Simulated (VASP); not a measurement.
# Pt in VASP: a series of runs

The runs below take Pt through single point, with PBE.

All numbers are computed with VASP 6.6.1; they aren't measurements. Logs are shortened: lines on timing, memory, paths and dates and some standing lists are left out, and cuts for length are marked.

## (1) The cell of the first run

The cell holds a slab with vacuum, 4 atoms: a = 2.808 Å, b = 2.808 Å, c = 22.878 Å, α = 90.00°, β = 90.00°, γ = 120.00°.

## (2) Single point, PBE

The input, INCAR:

```
PREC = Accurate
ENCUT = 400
EDIFF = 1E-6
ISMEAR = -1
SIGMA = 0.08
LREAL = F
LASPH = T
NELM = 120
ALGO = Normal
ISIF = 2
LWAVE = F
LCHARG = F
GGA = PE
NBANDS = 28
GGA_COMPAT = F
NELMDL = -8
```

The input, KPOINTS:

```
regular mesh
0
Gamma
  13 13 1
```

The input, POSCAR:

```
Pt
1.0
    2.8080030018      0.0000000000      0.0000000000
   -1.4040015009      2.4318019335      0.0000000000
    0.0000000000      0.0000000000     22.8782000000
Pt
4
Direct
    0.0000000000      0.0000000000      0.3495850144
    0.3333333333      0.6666666667      0.4503566078
    0.6666666667      0.3333333333      0.5496433921
    0.0000000000      0.0000000000      0.6504149850
```

Potentials or basis: VASP PAW PBE potentials, release 64 (Pt).

Run with:

```
cat potpaw_PBE.64/Pt/POTCAR > POTCAR
mpirun -np 1 vasp_std > vasp.out
```

OUTCAR:

```text
PREC = Accurate
   ENCUT = 400
   EDIFF = 1E-6
   ISMEAR = -1
   LREAL = F
   LASPH = T
   NELM = 120
   ISIF = 2
   GGA = PE
   NELMDL = -8

 ion  position               nearest neighbor table
   1  0.000  0.000  0.350-   2 2.82   2 2.82   2 2.82
   2  0.333  0.667  0.450-   3 2.79   3 2.79   3 2.79   1 2.82   1 2.82   1 2.82
   3  0.667  0.333  0.550-   2 2.79   2 2.79   2 2.79   4 2.82   4 2.82   4 2.82
   4  0.000  0.000  0.650-   3 2.82   3 2.82   3 2.82

  LATTYP: Found a hexagonal cell.
 ALAT       =     2.8080030018
 C/A-ratio  =     8.1474984127

  Lattice vectors:

 A1 = (   2.8080030018,   0.0000000000,   0.0000000000)
 A2 = (  -1.4040015009,   2.4318019335,   0.0000000000)
 A3 = (   0.0000000000,   0.0000000000,  22.8782000000)

Analysis of symmetry for initial positions (statically):
=====================================================================
 Subroutine PRICEL returns:
 Original cell was already a primitive cell.

 Routine SETGRP: Setting up the symmetry group for a
 hexagonal supercell.

 Subroutine GETGRP returns: Found 12 space group operations
 (whereof 12 operations were pure point group operations)
 out of a pool of 24 trial point group operations.

The static configuration has the point symmetry D_3d.

Analysis of symmetry for dynamics (positions and initial velocities):
=====================================================================
 Subroutine PRICEL returns:
 Original cell was already a primitive cell.

 Routine SETGRP: Setting up the symmetry group for a
 hexagonal supercell.

 Subroutine GETGRP returns: Found 12 space group operations
 (whereof 12 operations were pure point group operations)
 out of a pool of 24 trial point group operations.

The dynamic configuration has the point symmetry D_3d.

 Subroutine INISYM returns: Found 12 space group operations
 (whereof 12 operations are pure point group operations),
 and found     1 'primitive' translations

----------------------------------------------------------------------------------------

                                     Primitive cell

  volume of cell :     156.2240

  direct lattice vectors                    reciprocal lattice vectors
     2.808003002  0.000000000  0.000000000     0.356124975  0.205608850  0.000000000
    -1.404001501  2.431801934  0.000000000     0.000000000  0.411217701  0.000000000
     0.000000000  0.000000000 22.878200000     0.000000000  0.000000000  0.043709732

  length of vectors
     2.808003002  2.808003002 22.878200000     0.411217701  0.411217701  0.043709732

  position of ions in fractional coordinates (direct lattice)
     0.000000000  0.000000000  0.349585014
     0.333333333  0.666666667  0.450356608
     0.666666667  0.333333333  0.549643392
     0.000000000  0.000000000  0.650414985

  ion indices of the primitive-cell ions
   primitive index   ion index
                 1           1
                 2           2
                 3           3
                 4           4

----------------------------------------------------------------------------------------

 KPOINTS: regular mesh

Automatic generation of k-mesh.
 Grid dimensions read from file:
 generate k-points for:   13   13    1

 Generating k-lattice:

  Cartesian coordinates                     Fractional coordinates (reciprocal lattice)
     0.027394229  0.015816065  0.000000000     0.076923077 -0.000000000  0.000000000
     0.000000000  0.031632131  0.000000000     0.000000000  0.076923077  0.000000000
     0.000000000  0.000000000  0.043709732     0.000000000  0.000000000  1.000000000

  Length of vectors
     0.031632131  0.031632131  0.043709732

  Shift w.r.t. Gamma in fractional coordinates (k-lattice)
     0.000000000  0.000000000  0.000000000

 Subroutine IBZKPT returns following result:
 ===========================================

 Found     21 irreducible k-points:

 Following reciprocal coordinates:
            Coordinates               Weight
  0.000000  0.000000  0.000000      1.000000
  0.076923  0.000000  0.000000      6.000000
  0.153846  0.000000  0.000000      6.000000
  0.230769 -0.000000  0.000000      6.000000
  0.307692  0.000000  0.000000      6.000000
  0.384615  0.000000  0.000000      6.000000
[... 13 lines left out ...]
  0.384615  0.230769  0.000000      6.000000
  0.307692  0.307692  0.000000      6.000000
   k-points           NKPTS =     21   k-points in BZ     NKDIM =     21   number of bands    NBANDS=     28
   number of dos      NEDOS =    301   number of ions     NIONS =      4
   total plane-waves  NPLWV =  48600
   dimension x,y,z NGX =    18 NGY =   18 NGZ =  150
   dimension x,y,z NGXF=    36 NGYF=   36 NGZF=  300
   ions per type =               4
   NGX,Y,Z   is equivalent  to a cutoff of  10.66, 10.66, 10.90 a.u.
   NGXF,Y,Z  is equivalent  to a cutoff of  21.31, 21.31, 21.80 a.u.
 SYSTEM =  unknown system
   PREC   = accura    normal or accurate (medium, high low for compatibility)
   ISTART =      0    job   : 0-new  1-cont  2-samecut
   ICHARG =      2    charge: 1-file 2-atom 10-const
   ISPIN  =      1    spin polarized calculation?
   LNONCOLLINEAR =      F non collinear calculations
   LSORBIT =      F    spin-orbit coupling
   LASPH  =      T    aspherical Exc in radial PAW
   ENCUT  =  400.0 eV  29.40 Ry    5.42 a.u.   4.58  4.58 37.31*2*pi/ulx,y,z
   NELM   =    120;   NELMIN=  2; NELMDL= -8     # of ELM steps
   EDIFF  = 0.1E-05   stopping-criterion for ELM
   LREAL  =      F    real-space projection
   EDIFFG = 0.1E-04   stopping-criterion for IOM
   NSW    =      0    number of steps for IOM
   IBRION =     -1    ionic relax: 0-MD 1-quasi-New 2-CG
   NFREE  =      0    steps in history (QN), initial steepest desc. (CG)
   ISIF   =      2    stress and relaxation
   ISYM   =      2    0-nonsym 1-usesym 2-fastsym
   POTIM  = 0.5000    time-step for ionic-motion
   TEBEG  =    0.0;   TEEND  =   0.0 temperature during run
   PSTRESS=    0.0 pullay stress
   NELECT =      40.0000    total number of electrons
   NUPDOWN=      -1.0000    fix difference up-down
   EMIN   =  10.00;   EMAX   =-10.00  energy-range for DOS
   EFERMI =   0.00;   METHOD = LEGACY
   ISMEAR =    -1;   SIGMA  =   0.08  broadening in eV -4-tet -1-fermi 0-gaus
   EFERMI_NEDOS =   21; number of points for ismear=-14 and -15
   IALGO  =     38    algorithm
   IMIX   =      4    mixing-type and parameters
     AMIX     =   0.40;   BMIX     =  1.00
     AMIX_MAG =   1.60;   BMIX_MAG =  1.00
  volume/ion in A,a.u.               =      39.06       263.56
  Fermi-wavevector in a.u.,A,eV,Ry     =   1.039551  1.964466 14.703345  1.080665
  Thomas-Fermi vector in A             =   2.174086
   LORBIT       =      0    0 simple, 1 ext, 2 COOP (PROOUT), +10 PAW based schemes
   GGA     = PE    functional components
   LHFCALC =     F    Hartree Fock is set to
   AEXX    =    0.0000 exact exchange contribution
   IVDW    =     0    specifies the selected vdW correction
   LEPSILON=     F    determine dielectric tensor
   LRPA    =     F    only Hartree local field effects (RPA)
 non-spin polarized calculation
  energy-cutoff  :      400.00
  volume of cell :      156.22
 maximum number of plane-waves:      2880
   NGX =  9   NGY =  9   NGZ = 75

 number of electron      39.9999975 magnetization

 Free energy of the ion-electron system (eV)
  ---------------------------------------------------
  ext. energy  EPLUGINS =         0.00000000
  ---------------------------------------------------
  free energy    TOTEN  =       -23.20893013 eV

  energy without entropy =      -23.04002721  energy(sigma->0) =      -23.12447867

 E-fermi :   0.7971     XC(G=0):  -6.0992

 val. band max:        0.7943185450   @ k =   0.3077   0.0769   0.0000
 cond. band min:       0.8039347416   @ k =   0.3846   0.0769   0.0000
 fundamental gap:      0.0096161967
 Fermi energy:         0.7971075536

 k-point     1 :       0.0000    0.0000    0.0000
  band No.  band energies     occupation
      1      -8.4641      2.00000
      2      -7.1412      2.00000
      3      -6.0337      2.00000
      4      -5.9517      2.00000
      5      -2.8036      2.00000
      6      -2.6741      2.00000
[... 20 lines left out ...]
     27       6.2709      0.00000
     28       7.3991      0.00000

 k-point     2 :       0.0769    0.0000    0.0000
  band No.  band energies     occupation
      1      -8.2637      2.00000
      2      -6.9439      2.00000
      3      -5.8311      2.00000
      4      -5.7647      2.00000
      5      -2.9576      2.00000
      6      -2.8729      2.00000
[... 20 lines left out ...]
     27       6.3936      0.00000
     28       7.5538      0.00000

 k-point     3 :       0.1538    0.0000    0.0000
  band No.  band energies     occupation
      1      -7.6961      2.00000
      2      -6.4052      2.00000
      3      -5.3110      2.00000
      4      -5.2485      2.00000
      5      -3.3815      2.00000
      6      -3.1405      2.00000
[... 20 lines left out ...]
     27       6.8628      0.00000
     28       8.0162      0.00000

 k-point     4 :       0.2308   -0.0000    0.0000
  band No.  band energies     occupation
      1      -6.8871      2.00000
      2      -5.7462      2.00000
      3      -4.8775      2.00000
      4      -4.6033      2.00000
      5      -3.9026      2.00000
      6      -3.3527      2.00000
[... 20 lines left out ...]
     27       7.6478      0.00000
     28       8.7638      0.00000

 k-point     5 :       0.3077    0.0000    0.0000
  band No.  band energies     occupation
      1      -6.1286      2.00000
      2      -5.3875      2.00000
      3      -4.8507      2.00000
      4      -4.5295      2.00000
      5      -4.3170      2.00000
      6      -3.5856      2.00000
[... 20 lines left out ...]
     27       8.7146      0.00000
     28       9.6710      0.00000

 k-point     6 :       0.3846    0.0000    0.0000
  band No.  band energies     occupation
      1      -5.7714      2.00000
      2      -5.4237      2.00000
      3      -4.9283      2.00000
      4      -4.8141      2.00000
      5      -4.5613      2.00000
      6      -3.8141      2.00000
[... 370 lines left out ...]
      5      -3.8824      2.00000
      6      -3.4904      2.00000
[... 20 lines left out ...]
     27       9.1180      0.00000
     28       9.7856      0.00000

 k-point    19 :       0.3077    0.2308    0.0000
  band No.  band energies     occupation
      1      -4.8010      2.00000
      2      -4.7233      2.00000
      3      -4.3078      2.00000
      4      -4.0308      2.00000
      5      -3.7315      2.00000
      6      -3.4962      2.00000
[... 20 lines left out ...]
     27       8.3474      0.00000
     28       9.2487      0.00000

 k-point    20 :       0.3846    0.2308    0.0000
  band No.  band energies     occupation
      1      -4.7839      2.00000
      2      -4.7207      2.00000
      3      -4.2812      2.00000
      4      -3.9258      2.00000
      5      -3.8858      2.00000
      6      -3.5296      2.00000
[... 20 lines left out ...]
     27       8.3087      0.00000
     28       8.3985      0.00000

 k-point    21 :       0.3077    0.3077    0.0000
  band No.  band energies     occupation
      1      -4.5306      2.00000
      2      -4.4450      2.00000
      3      -4.2151      2.00000
      4      -3.7931      2.00000
      5      -3.7411      2.00000
      6      -3.5331      2.00000
[... 20 lines left out ...]
     27       8.4706      0.00000
     28       9.0048      0.00000

------------------------ aborting loop because EDIFF is reached ----------------------------------------

  FORCE on cell =-STRESS in cart. coord.  units (eV):
  Direction    XX          YY          ZZ          XY          YZ          ZX
  --------------------------------------------------------------------------------------
  -------------------------------------------------------------------------------------
  Total       -4.3817505     -4.3817505     -0.1701432      0.0000000      0.0000000      0.0000000
  in kB      -44.9376763    -44.9376763     -1.7449285      0.0000000      0.0000000      0.0000000
  external PRESSURE =     -30.5400937 kB  Pullay stress =       0.0000000 kB

 VOLUME and BASIS-vectors are now :
 -----------------------------------------------------------------------------
  energy-cutoff  :      400.00
  volume of cell :      156.22
      direct lattice vectors                 reciprocal lattice vectors
     2.808003002  0.000000000  0.000000000     0.356124975  0.205608850  0.000000000
    -1.404001501  2.431801934  0.000000000     0.000000000  0.411217701  0.000000000
     0.000000000  0.000000000 22.878200000     0.000000000  0.000000000  0.043709732

 POSITION                                       TOTAL-FORCE (eV/Angst)
 -----------------------------------------------------------------------------------
      0.00000      0.00000      7.99788         0.000000     -0.000000      0.018596
     -0.00000      1.62120     10.30335        -0.000000      0.000000     -0.004642
      1.40400      0.81060     12.57485         0.000000     -0.000000      0.004642
      0.00000      0.00000     14.88032        -0.000000      0.000000     -0.018596
 -----------------------------------------------------------------------------------
    total drift:                                0.000000     -0.000000      0.000011

  FREE ENERGIE OF THE ION-ELECTRON SYSTEM (eV)
  ---------------------------------------------------
  free  energy   TOTEN  =       -23.2089301316 eV

  energy  without entropy=      -23.0400272061  energy(sigma->0) =      -23.12447867
```

It took 87 s on 1 thread of Intel Xeon (Emerald Rapids), shared host; peak memory 0.22 GiB.

What came out:

```
Free energy            : -23.2089 eV
Largest force          : 0.019 eV/Å
Band gap on the k mesh : zero (bands 20 and 21 overlap by 1.29 eV)
```

Forces on the atoms (eV/Å):
```
Pt   0.000  0.000  0.019
Pt   0.000  0.000 -0.005
Pt   0.000  0.000  0.005
Pt   0.000  0.000 -0.019
```

Caveat: there is no dipole correction, which matters where the two faces differ; spin-orbit coupling is left out, which moves the levels of the heavy elements.

## (3) Single point, PBE

The input, INCAR:

```
ALGO = Normal
DIPOL = 0.5 0.5 0.500
EDIFF = 1E-6
ENCUT = 400
GGA = PE
GGA_COMPAT = False
IDIPOL = 3
ISIF = 2
ISMEAR = -1
LASPH = True
LCHARG = True
LDIPOL = True
LELF = True
LREAL = False
LVACPOTAV = True
LVHAR = True
LWAVE = False
NBANDS = 28
NELM = 120
NELMDL = -8
PREC = Accurate
SIGMA = 0.08
```

The input, KPOINTS:

```
k-points
0
Gamma
  13 13 1
```

The input, POSCAR:

```
Pt
1.0
    2.8080030018      0.0000000000      0.0000000000
   -1.4040015009      2.4318019335      0.0000000000
    0.0000000000      0.0000000000     22.8782000000
Pt
4
Direct
    0.0000000000      0.0000000000      0.3496784155
    0.3333333340      0.6666666660      0.4498928048
    0.6666666670      0.3333333330      0.5501071946
    0.0000000000      0.0000000000      0.6503215845
```

Potentials or basis: VASP PAW PBE potentials, release 64 (Pt).

Run with:

```
cat potpaw_PBE.64/Pt/POTCAR > POTCAR
mpirun -np 1 vasp_std > vasp.out
```

It took 99 s on 1 thread of AMD EPYC (Zen 3), shared host; peak memory 0.19 GiB.

Results (log left out):

```
Free energy            : -23.2067 eV
Largest force          : 0.202 eV/Å
Band gap on the k mesh : zero (bands 20 and 21 overlap by 1.30 eV)
```

Forces on the atoms (eV/Å):
```
Pt   0.000  0.000 -0.062
Pt   0.000  0.000  0.202
Pt   0.000  0.000 -0.202
Pt   0.000  0.000  0.062
```

Levels at points of the mesh, in eV from the Fermi level:
```tsv
k point	band 16	band 17	band 18	band 19	band 20	band 21	band 22	band 23	band 24	band 25
(0.00, 0.00, 0.00)	-1.49	-1.49	-1.19	-1.19	-0.48	-0.48	-0.33	-0.02	-0.02	0.71
```

Caveat: spin-orbit coupling is left out, which moves the levels of the heavy elements.
